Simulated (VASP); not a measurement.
# Hg4O3 (a cell with a defect) in VASP: density of states with PBE

Aim: the density of states of Hg4O3 (a cell with a defect) with PBE.

All numbers are computed with VASP 6.6.1; they aren't measurements. Logs are shortened: lines on timing, memory, paths and dates and some standing lists are left out, and cuts for length are marked.

**1. The cell of the first run**

The cell holds a defect, 7 atoms: a = 6.620 Å, b = 5.442 Å, c = 3.502 Å, α = 90.32°, β = 90.22°, γ = 90.35°.

**2. Density of states, PBE, collinear spin, zero start**

POSCAR reads:

```
Hg4O3
1.0
    6.6200700000     -0.0202300000     -0.0126600000
   -0.0168890000      5.4418770000     -0.0150840000
   -0.0067420000     -0.0096230000      3.5018220000
Hg O
4 3
Direct
    0.1125760000      0.2619940000      0.2294510000
    0.3878880000      0.7501280000      0.7453920000
    0.6116740000      0.2602430000      0.2607660000
    0.8810500000      0.7352020000      0.7476940000
    0.1407290000      0.7425390000      0.0971820000
    0.8538050000      0.2524010000      0.8913260000
    0.6437160000      0.7561570000      0.4058190000
```

INCAR.step1 reads:

```
SYSTEM = Hg4O3
ALGO = Normal
EDIFF = 1E-7
ENCUT = 520
GGA = PE
ISIF = 2
ISMEAR = -1
ISPIN = 2
LASPH = .TRUE.
LCHARG = .TRUE.
LREAL = .FALSE.
LWAVE = .FALSE.
MAGMOM = 0 0 0 0 0 0 0
NBANDS = 46
NELECT = 65.0
NELM = 150
PREC = Accurate
SIGMA = 0.1
```

KPOINTS.step1 reads:

```
k-points
0
G
  3 4 5
  0 0 0
```

INCAR.step2 reads:

```
SYSTEM = Hg4O3
ALGO = Normal
EDIFF = 1E-7
ENCUT = 520
GGA = PE
ICHARG = 11
ISIF = 2
ISMEAR = -5
ISPIN = 2
LASPH = .TRUE.
LCHARG = .FALSE.
LORBIT = 11
LREAL = .FALSE.
LWAVE = .FALSE.
MAGMOM = 0 0 0 0 0 0 0
NEDOS = 1001
NELECT = 65.0
NELM = 150
PREC = Accurate
SIGMA = 0.1
```

KPOINTS.step2 reads:

```
k-points
0
G
  5 6 8
  0 0 0
```

Potentials or basis: VASP PAW PBE potentials, release 64 (Hg, O).

Command:

```bash
$ cat potpaw_PBE.64/Hg/POTCAR potpaw_PBE.64/O/POTCAR > POTCAR
$ cp INCAR.step1 INCAR
$ cp KPOINTS.step1 KPOINTS
$ mpirun -np 1 vasp_std > vasp.out
$ cp INCAR.step2 INCAR
$ cp KPOINTS.step2 KPOINTS
$ mpirun -np 1 vasp_std > vasp.out
```

OUTCAR:

```text
SYSTEM = Hg4O3
   EDIFF = 1E-7
   ENCUT = 520
   GGA = PE
   ICHARG = 11
   ISIF = 2
   ISMEAR = -5
   ISPIN = 2
   LASPH = .TRUE.
   LORBIT = 11
   LREAL = .FALSE.
   NELECT = 65.0
   NELM = 150
   PREC = Accurate

 ion  position               nearest neighbor table
   1  0.113  0.262  0.229-   6 2.08   5 2.66   5 2.87   6 2.89   3 3.31   3 3.32   4 3.45   4 3.51
                             2 3.64   4 3.65   2 3.67   4 3.73   2 3.74   2 3.80
   2  0.388  0.750  0.745-   5 2.05   7 2.07   5 2.79   7 2.86   4 3.27   4 3.36   3 3.49   3 3.56
                             3 3.58   3 3.61   1 3.64   1 3.67   1 3.74   1 3.80
   3  0.612  0.260  0.261-   6 2.06   6 2.72   7 2.75   7 2.80   1 3.31   1 3.32   2 3.49   4 3.56
                             2 3.56   2 3.58   2 3.61   4 3.62   4 3.79   4 3.82
   4  0.881  0.735  0.748-   7 1.98   5 2.11   6 2.68   7 2.80   5 2.86   6 2.86   2 3.27   2 3.36
                             1 3.45   1 3.51   3 3.56   3 3.62   1 3.65   1 3.73   3 3.79   3 3.82
   5  0.141  0.743  0.097-   2 2.05   4 2.11   1 2.66   2 2.79   4 2.86   1 2.87
   6  0.854  0.252  0.891-   3 2.06   1 2.08   4 2.68   3 2.72   4 2.86   1 2.89
   7  0.644  0.756  0.406-   4 1.98   2 2.07   3 2.75   4 2.80   3 2.80   2 2.86

  LATTYP: Found a triclinic cell.
 ALAT       =     6.4550200484
 B/A-ratio  =     0.5424989676
 C/A-ratio  =     1.0255759030
 COS(alpha) =     0.0038292060
 COS(beta)  =     0.0072654798
 COS(gamma) =     0.5378505572

  Lattice vectors:

 A1 = (   0.0236310000,  -5.4322540000,  -3.4867380000)
 A2 = (   0.0067420000,   0.0096230000,  -3.5018220000)
 A3 = (   6.6200700000,  -0.0202300000,  -0.0126600000)

Analysis of symmetry for initial positions (statically):
=====================================================================
 Subroutine PRICEL returns:
 Original cell was already a primitive cell.

 Routine SETGRP: Setting up the symmetry group for a
 triclinic supercell.

 Subroutine GETGRP returns: Found  1 space group operations
 (whereof  1 operations were pure point group operations)
 out of a pool of  2 trial point group operations.

The static configuration has the point symmetry C_1 .

Analysis of symmetry for dynamics (positions and initial velocities):
=====================================================================
 Subroutine PRICEL returns:
 Original cell was already a primitive cell.

 Routine SETGRP: Setting up the symmetry group for a
 triclinic supercell.

 Subroutine GETGRP returns: Found  1 space group operations
 (whereof  1 operations were pure point group operations)
 out of a pool of  2 trial point group operations.

The dynamic configuration has the point symmetry C_1 .

Analysis of structural, dynamic, and magnetic symmetry:
=====================================================================
 Subroutine PRICEL returns:
 Original cell was already a primitive cell.

 Routine SETGRP: Setting up the symmetry group for a
 triclinic supercell.

 Subroutine GETGRP returns: Found  1 space group operations
 (whereof  1 operations were pure point group operations)
 out of a pool of  2 trial point group operations.

The overall configuration has the point symmetry C_1 .

 Subroutine INISYM returns: Found  1 space group operations
 (whereof  1 operations are pure point group operations),
 and found     1 'primitive' translations

----------------------------------------------------------------------------------------

                                     Primitive cell

  volume of cell :     126.1526

  direct lattice vectors                    reciprocal lattice vectors
     6.620070000 -0.020230000 -0.012660000     0.151057798  0.000469621  0.000292120
    -0.016889000  5.441877000 -0.015084000     0.000562522  0.183763274  0.000506064
    -0.006742000 -0.009623000  3.501822000     0.000548536  0.000793253  0.285568864

  length of vectors
     6.620113015  5.441924113  3.501841712     0.151058811  0.183764832  0.285570493

  position of ions in fractional coordinates (direct lattice)
     0.112576000  0.261994000  0.229451000
     0.387888000  0.750128000  0.745392000
     0.611674000  0.260243000  0.260766000
     0.881050000  0.735202000  0.747694000
     0.140729000  0.742539000  0.097182000
[... 48 lines left out ...]
  0.400000  0.166667  0.000000      2.000000
[... 16 lines left out ...]
  0.200000  0.166667  0.125000      2.000000
  0.400000  0.166667  0.125000      2.000000
 [... further k-points ...]
   k-points           NKPTS =    122   k-points in BZ     NKDIM =    122   number of bands    NBANDS=     39
   number of dos      NEDOS =   1001   number of ions     NIONS =      7
   total plane-waves  NPLWV =  56000
   dimension x,y,z NGX =    50 NGY =   40 NGZ =   28
   dimension x,y,z NGXF=   100 NGYF=   80 NGZF=   56
   ions per type =               4   3
   NGX,Y,Z   is equivalent  to a cutoff of  12.56, 12.22, 13.29 a.u.
   NGXF,Y,Z  is equivalent  to a cutoff of  25.11, 24.44, 26.59 a.u.
 SYSTEM =  Hg4O3
   PREC   = accura    normal or accurate (medium, high low for compatibility)
   ISTART =      0    job   : 0-new  1-cont  2-samecut
   ICHARG =     11    charge: 1-file 2-atom 10-const
   ISPIN  =      2    spin polarized calculation?
   LNONCOLLINEAR =      F non collinear calculations
   LSORBIT =      F    spin-orbit coupling
   LASPH  =      T    aspherical Exc in radial PAW
   ENCUT  =  520.0 eV  38.22 Ry    6.18 a.u.  12.31 10.12  6.51*2*pi/ulx,y,z
   NELM   =    150;   NELMIN=  2; NELMDL=  0     # of ELM steps
   EDIFF  = 0.1E-06   stopping-criterion for ELM
   LREAL  =      F    real-space projection
   EDIFFG = 0.1E-05   stopping-criterion for IOM
   NSW    =      0    number of steps for IOM
   IBRION =     -1    ionic relax: 0-MD 1-quasi-New 2-CG
   NFREE  =      0    steps in history (QN), initial steepest desc. (CG)
   ISIF   =      2    stress and relaxation
   ISYM   =      2    0-nonsym 1-usesym 2-fastsym
   POTIM  = 0.5000    time-step for ionic-motion
   TEBEG  =    0.0;   TEEND  =   0.0 temperature during run
   PSTRESS=    0.0 pullay stress
   NELECT =      65.0000    total number of electrons
   NUPDOWN=      -1.0000    fix difference up-down
   EMIN   =  10.00;   EMAX   =-10.00  energy-range for DOS
   EFERMI =   0.00;   METHOD = LEGACY
   ISMEAR =    -5;   SIGMA  =   0.10  broadening in eV -4-tet -1-fermi 0-gaus
   EFERMI_NEDOS =   21; number of points for ismear=-14 and -15
   IALGO  =     38    algorithm
   IMIX   =      4    mixing-type and parameters
     AMIX     =   0.40;   BMIX     =  1.00
     AMIX_MAG =   1.60;   BMIX_MAG =  1.00
  volume/ion in A,a.u.               =      18.02       121.62
  Fermi-wavevector in a.u.,A,eV,Ry     =   1.312443  2.480158 23.436131  1.722507
  Thomas-Fermi vector in A             =   2.442835
   LORBIT       =     11    0 simple, 1 ext, 2 COOP (PROOUT), +10 PAW based schemes
   GGA     = PE    functional components
   LHFCALC =     F    Hartree Fock is set to
   AEXX    =    0.0000 exact exchange contribution
   IVDW    =     0    specifies the selected vdW correction
   LEPSILON=     F    determine dielectric tensor
   LRPA    =     F    only Hartree local field effects (RPA)
 spin polarized calculation
 Fermi weights with tetrahedron method with Bloechl corrections
  energy-cutoff  :      520.00
  volume of cell :      126.15
 maximum number of plane-waves:      3420
 NGX is ok and might be reduce to    50

 number of electron      65.0000003 magnetization      -0.0000001

 Free energy of the ion-electron system (eV)
  ---------------------------------------------------
  ext. energy  EPLUGINS =         0.00000000
  ---------------------------------------------------
  free energy    TOTEN  =       -17.23151998 eV

  energy without entropy =      -17.23151998  energy(sigma->0) =      -17.23151998

 E-fermi :   1.0600     XC(G=0): -10.3155

 val. band max:        1.0361576822   @ k =   0.2000  -0.3333   0.2500
 cond. band min:       1.0323630682   @ k =  -0.2000  -0.3333   0.2500
 fundamental gap:     -0.0037946140
 Fermi energy:         1.0599574319

 spin component 1

 k-point     1 :       0.0000    0.0000    0.0000
  band No.  band energies     occupation
      1     -16.9560      1.00000
      2     -16.2379      1.00000
      3     -16.1527      1.00000
      4      -6.6405      1.00000
      5      -5.7812      1.00000
      6      -5.5903      1.00000
[... 997 lines left out ...]
     38       7.2069      0.00000
     39       8.2098      0.00000

 [... further k-points ...]

 spin component 2

 k-point     1 :       0.0000    0.0000    0.0000
  band No.  band energies     occupation
      1     -16.9560      1.00000
      2     -16.2379      1.00000
      3     -16.1527      1.00000
      4      -6.6405      1.00000
      5      -5.7812      1.00000
      6      -5.5903      1.00000
[... 997 lines left out ...]
     38       7.2069      0.00000
     39       8.2098      0.00000

 [... further k-points ...]
[... 5 lines left out ...]
  --------------------------------------------------------------------------------------
  -------------------------------------------------------------------------------------
  Total       -0.8476396     -6.2116046     -2.2114564     -0.0702211     -0.0788938      1.0538960
  in kB      -10.7652842    -78.8892915    -28.0861777     -0.8918301     -1.0019754     13.3848032
  external PRESSURE =     -39.2469178 kB  Pullay stress =       0.0000000 kB

 VOLUME and BASIS-vectors are now :
 -----------------------------------------------------------------------------
  energy-cutoff  :      520.00
  volume of cell :      126.15
      direct lattice vectors                 reciprocal lattice vectors
     6.620070000 -0.020230000 -0.012660000     0.151057798  0.000469621  0.000292120
    -0.016889000  5.441877000 -0.015084000     0.000562522  0.183763274  0.000506064
    -0.006742000 -0.009623000  3.501822000     0.000548536  0.000793253  0.285568864

 POSITION                                       TOTAL-FORCE (eV/Angst)
 -----------------------------------------------------------------------------------
      0.73929      1.42125      0.79812         1.491658     -0.127565      0.495315
      2.55015      4.06708      2.59400         0.072589      0.077490     -0.090693
      4.04317      1.40133      0.90149        -1.385126     -0.138025      0.707552
      5.81515      3.97586      2.59605         1.578937      0.309329      1.048744
      0.91844      4.03702      0.32733        -0.169070     -0.058121     -0.036484
      5.64198      1.34769      3.10665         0.007148     -0.095484     -1.224011
      4.24594      4.09799      1.40155        -1.596136      0.032376     -0.900423
 -----------------------------------------------------------------------------------
    total drift:                                0.000868     -0.000279      0.008349

  FREE ENERGIE OF THE ION-ELECTRON SYSTEM (eV)
  ---------------------------------------------------
  free  energy   TOTEN  =       -17.2315199828 eV

  energy  without entropy=      -17.2315199828  energy(sigma->0) =      -17.23151998

 total charge

# of ion       s       p       d       tot
------------------------------------------
    1        0.656   0.211   9.393  10.260
    2        0.715   0.309   9.350  10.374
    3        0.650   0.221   9.395  10.266
    4        0.695   0.333   9.381  10.409
    5        1.590   3.257   0.000   4.847
    6        1.594   3.262   0.000   4.857
    7        1.588   3.286   0.000   4.874
--------------------------------------------------
tot          7.488  10.880  37.519  55.887

 magnetization (x)

# of ion       s       p       d       tot
------------------------------------------
    1        0.000   0.000   0.000   0.000
    2       -0.000  -0.000   0.000   0.000
    3        0.000   0.000   0.000   0.000
    4       -0.000   0.000   0.000   0.000
    5        0.000   0.000   0.000   0.000
    6        0.000  -0.000   0.000   0.000
    7        0.000  -0.000   0.000  -0.000
--------------------------------------------------
tot          0.000   0.000   0.000   0.000
```

It took 10 min on 1 thread of AMD EPYC 9R45 (Zen 5), shared host; peak memory 0.81 GiB.

Results:

| Quantity | Value |
| --- | --- |
| Net moment | 0.00 μB per cell |
| Valence electrons inside the program's atomic spheres | Hg 10.26, 10.37, 10.27, 10.41; O 4.85, 4.86, 4.87 |

Levels at points of the mesh, in eV from the Fermi level:
Spin up:
```
           k point  band 29  band 30  band 31  band 32  band 33  band 34  band 35  band 36
(0.00, 0.00, 0.00)    -2.07    -1.23    -1.05    -1.03    -0.40     1.94     2.19     4.15
(0.00, 0.50, 0.00)    -2.13    -0.89    -0.55    -0.34    -0.05     1.49     2.51     3.43
(0.00, 0.00, 0.50)    -1.91    -1.44    -1.25    -1.06     0.11     1.78     2.85     4.35
(0.00, 0.50, 0.50)    -1.89    -1.30    -0.90    -0.17     0.99     1.91     2.77     3.95
```
Spin down:
| k point | band 29 | band 30 | band 31 | band 32 | band 33 | band 34 | band 35 | band 36 |
| --- | --- | --- | --- | --- | --- | --- | --- | --- |
| (0.00, 0.00, 0.00) | -2.07 | -1.23 | -1.05 | -1.03 | -0.40 | 1.94 | 2.19 | 4.15 |
| (0.00, 0.50, 0.00) | -2.13 | -0.89 | -0.55 | -0.34 | -0.05 | 1.49 | 2.51 | 3.43 |
| (0.00, 0.00, 0.50) | -1.91 | -1.44 | -1.25 | -1.06 | 0.11 | 1.78 | 2.85 | 4.35 |
| (0.00, 0.50, 0.50) | -1.89 | -1.30 | -0.90 | -0.17 | 0.99 | 1.91 | 2.77 | 3.95 |

Caveat: the cell carries a net charge on a neutralising background, which shifts energy and pressure; the cell is charged against a uniform background, so pressure and absolute levels hang on convention; spin-orbit coupling is left out, which moves the levels of the heavy elements; tetrahedron occupations give inexact forces and stress in metals.
